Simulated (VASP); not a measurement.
# FeNi3 (Awaruite) (Pm-3m) in VASP: further runs, part 2 of 2

VASP 6.6.1.

## (4) Single point, PBEsol, collinear spin, ferromagnetic start

This run uses another cell than the first one, of 11.58 Å³/atom, 1.061 times its volume.

The input, INCAR:

```
SYSTEM = FeNi3
  ALGO = Normal
  EDIFF = 1E-6
  ENCUT = 520
  GGA = PS
  ISIF = 2
  ISMEAR = -1
  ISPIN = 2
  LASPH = .True.
  LCHARG = .True.
  LELF = .True.
  LMAXMIX = 4
  LORBIT = 11
  LREAL = .False.
  LVHAR = .True.
  LWAVE = .False.
  MAGMOM = 1 1 1 3
  NBANDS = 31
  NELM = 150
  PREC = Accurate
  SIGMA = 0.05
```

The input, KPOINTS:

```
k-points
0
Gamma
  8 8 8
  0 0 0
```

The input, POSCAR:

```
FeNi3
1.0
    3.5916500865      0.0000000000      0.0000000000
    0.0000000000      3.5916500865      0.0000000000
    0.0000000000      0.0000000000      3.5916500865
Ni Fe
3 1
Direct
    0.5000000000      0.5000000000      0.0000000000
    0.5000000000      0.0000000000      0.5000000000
    0.0000000000      0.5000000000      0.5000000000
    0.0000000000      0.0000000000      0.0000000000
```

Launch:

```console
> cat potpaw_PBE.64/Ni/POTCAR potpaw_PBE.64/Fe/POTCAR > POTCAR
> mpirun -np 1 vasp_std > vasp.out
```

Run time: 2.5 min. Hardware: 1 thread of Oxide Virtual Turin-like, shared host; peak memory 0.19 GiB.

Results (log left out):

| Item | Value |
| --- | --- |
| Free energy | -27.4461 eV |
| Pressure | -15.3 GPa |
| Net moment | 4.90 μB per cell |
| Site moments | Ni +0.66; Fe +2.96 μB |
| Valence electrons inside the program's atomic spheres | Ni 9.27; Fe 7.01 |

Levels at points of the mesh, in eV from the Fermi level:
Spin up:
```csv
k point,band 18,band 19,band 20,band 21,band 22,band 23,band 24,band 25
"(0.00, 0.00, 0.00)",-0.76,-0.63,-0.63,-0.63,2.17,2.17,2.17,8.47
"(0.50, 0.00, 0.00)",-1.48,-1.41,-1.02,-0.76,-0.63,7.21,7.21,7.26
"(0.50, 0.50, 0.00)",-1.69,-1.47,-1.43,0.66,0.66,0.68,0.68,10.80
"(0.50, 0.50, 0.50)",-0.79,-0.79,-0.79,-0.49,-0.49,-0.49,-0.32,5.12
```
Spin down:
```
           k point  band 13  band 14  band 15  band 16  band 17  band 18  band 19  band 20  band 21  band 22
(0.00, 0.00, 0.00)     0.02     0.28     0.28     0.28     0.96     0.96     1.24     1.24     1.24     2.25
(0.50, 0.00, 0.00)    -0.88    -0.88    -0.78    -0.34    -0.07    -0.07     0.28     0.50     0.60     1.21
(0.50, 0.50, 0.00)    -1.11    -1.11    -1.10    -0.73    -0.62     0.20     0.20     0.39     1.34     1.34
(0.50, 0.50, 0.50)    -0.41    -0.40    -0.40    -0.40     0.07     0.07     0.07     0.79     0.79     0.79
```

Caveat: the PAW data sets were made with another functional, which shifts forces and pressure a little.

## (5) Single point, PBEsol, collinear spin, ferromagnetic start

This run uses another cell than the first one, of 11.81 Å³/atom, 1.082 times its volume.

The input, INCAR:

```
PREC = Accurate
ENCUT = 520
EDIFF = 1E-6
ISMEAR = -1
SIGMA = 0.05
LREAL = False
LASPH = True
NELM = 150
ALGO = Normal
ISIF = 2
LWAVE = False
LCHARG = True
ISPIN = 2
MAGMOM = 1 1 1 3
LORBIT = 11
LMAXMIX = 4
GGA = PS
LELF = True
LVHAR = True
NBANDS = 31
```

The input, KPOINTS:

```
regular mesh
0
Gamma
  8 8 8
```

The input, POSCAR:

```
FeNi3
1.0
    3.6145274555      0.0000000000      0.0000000000
    0.0000000000      3.6145274555      0.0000000000
    0.0000000000      0.0000000000      3.6145274555
Ni Fe
3 1
Direct
    0.5000000000      0.5000000000      0.0000000000
    0.5000000000      0.0000000000      0.5000000000
    0.0000000000      0.5000000000      0.5000000000
    0.0000000000      0.0000000000      0.0000000000
```

Launch:

```console
> cat potpaw_PBE.64/Ni/POTCAR potpaw_PBE.64/Fe/POTCAR > POTCAR
> mpirun -np 1 vasp_std > vasp.out
```

It took 2.8 min on 1 thread of Oxide Virtual Turin-like, shared host; peak memory 0.19 GiB.

Results (log left out):

```
Free energy                                           : -27.3524 eV
Pressure                                              : -18.1 GPa
Net moment                                            : 4.94 μB per cell
Site moments                                          : Ni +0.67; Fe +2.98 μB
Valence electrons inside the program's atomic spheres : Ni 9.24; Fe 6.98
```

Levels at points of the mesh, in eV from the Fermi level:
Spin up:
| k point | band 18 | band 19 | band 20 | band 21 | band 22 | band 23 | band 24 | band 25 |
| --- | --- | --- | --- | --- | --- | --- | --- | --- |
| (0.00, 0.00, 0.00) | -0.78 | -0.64 | -0.64 | -0.64 | 2.16 | 2.16 | 2.16 | 8.30 |
| (0.50, 0.00, 0.00) | -1.46 | -1.42 | -1.01 | -0.78 | -0.64 | 7.10 | 7.10 | 7.16 |
| (0.50, 0.50, 0.00) | -1.68 | -1.45 | -1.41 | 0.63 | 0.63 | 0.63 | 0.63 | 10.66 |
| (0.50, 0.50, 0.50) | -0.79 | -0.79 | -0.79 | -0.46 | -0.46 | -0.46 | -0.28 | 4.99 |
Spin down:
| k point | band 14 | band 15 | band 16 | band 17 | band 18 | band 19 |
| --- | --- | --- | --- | --- | --- | --- |
| (0.00, 0.00, 0.00) | 0.27 | 0.27 | 0.27 | 0.95 | 0.95 | 1.21 |
| (0.50, 0.00, 0.00) | -0.85 | -0.75 | -0.33 | -0.06 | -0.06 | 0.28 |
| (0.50, 0.50, 0.00) | -1.07 | -1.07 | -0.71 | -0.59 | 0.21 | 0.21 |
| (0.50, 0.50, 0.50) | -0.37 | -0.37 | -0.37 | 0.08 | 0.08 | 0.08 |

Caveat: the PAW data sets were made with another functional, which shifts forces and pressure a little.

## (6) Single point, PBEsol

This run uses another cell than the first one, of 11.14 Å³/atom, 1.020 times its volume.

The input, INCAR:

```
SYSTEM = FeNi3
ALGO = Normal
EDIFF = 1E-6
ENCUT = 520
GGA = PS
ISIF = 2
ISMEAR = -1
LASPH = .True.
LCHARG = .False.
LREAL = .False.
LWAVE = .False.
NBANDS = 27
NELM = 60
PREC = Accurate
SIGMA = 0.05
```

The input, KPOINTS:

```
k-points
0
Gamma
  8 8 8
  0 0 0
```

The input, POSCAR:

```
FeNi3
1.0
    3.5450000000      0.0000000000      0.0000000000
    0.0000000000      3.5450000000      0.0000000000
    0.0000000000      0.0000000000      3.5450000000
Ni Fe
3 1
Direct
    0.5000000000      0.5000000000      0.0000000000
    0.5000000000      0.0000000000      0.5000000000
    0.0000000000      0.5000000000      0.5000000000
    0.0000000000      0.0000000000      0.0000000000
```

Potentials or basis: VASP PAW PBE potentials, release 64 (Ni, Fe).

Launch:

```console
> cat potpaw_PBE.64/Ni/POTCAR potpaw_PBE.64/Fe/POTCAR > POTCAR
> mpirun -np 1 vasp_std > vasp.out
```

Wall time 52 s (1 thread of AMD EPYC 9755, shared host); peak memory 0.14 GiB.

The run converged. Its results:

- Free energy: -26.5644 eV
- Pressure: -17.3 GPa
- Band gap on the k mesh: zero (band 19 reaches 8.69 eV, above the bottom of band 20 at 7.66 eV)

Levels at points of the mesh, in eV from the Fermi level:
| k point | band 15 | band 16 | band 17 | band 18 | band 19 | band 20 | band 21 | band 22 | band 23 | band 24 |
| --- | --- | --- | --- | --- | --- | --- | --- | --- | --- | --- |
| (0.00, 0.00, 0.00) | -0.04 | -0.04 | 0.32 | 0.32 | 0.63 | 0.63 | 0.63 | 2.53 | 2.53 | 2.53 |
| (0.50, 0.00, 0.00) | -1.06 | -0.66 | -0.66 | -0.60 | -0.30 | -0.05 | -0.04 | 0.61 | 7.95 | 7.95 |
| (0.50, 0.50, 0.00) | -1.38 | -1.06 | -0.96 | -0.50 | -0.40 | -0.40 | 1.23 | 1.23 | 1.83 | 1.95 |
| (0.50, 0.50, 0.50) | -0.24 | -0.24 | -0.15 | -0.15 | -0.15 | 0.29 | 0.29 | 0.29 | 0.35 | 0.35 |

Caveat: the PAW data sets were made with another functional, which shifts forces and pressure a little; the run has no spin polarisation. Spin polarisation is off, so any magnetic state and its effect on volume and gap are missing.

## (7) The runs side by side

```tsv
spin	cell	gap on the mesh (eV)	pressure (GPa)	moment (μB)
collinear, ferromagnetic start	a = 3.521 Å, 4 atoms	none	-5.8	4.75
collinear, ferromagnetic start	a = 3.568 Å, 4 atoms	none	-12.5	4.85
collinear, ferromagnetic start	a = 3.592 Å, 4 atoms	none	-15.3	4.90
collinear, ferromagnetic start	a = 3.615 Å, 4 atoms	none	-18.1	4.94
off	a = 3.545 Å, 4 atoms	none	-17.3	-
```

Alike in all rows: task single point; level PBEsol; potentials or basis VASP PAW PBE potentials, release 64 (Ni, Fe); k mesh 8 × 8 × 8; cutoff (eV) 520; smearing fermi-dirac 0.05 eV.

Caveats: the PAW data sets were made with another functional, which shifts forces and pressure a little.

Total energies depend on the potentials used, so only differences within one code and one set of settings carry meaning.
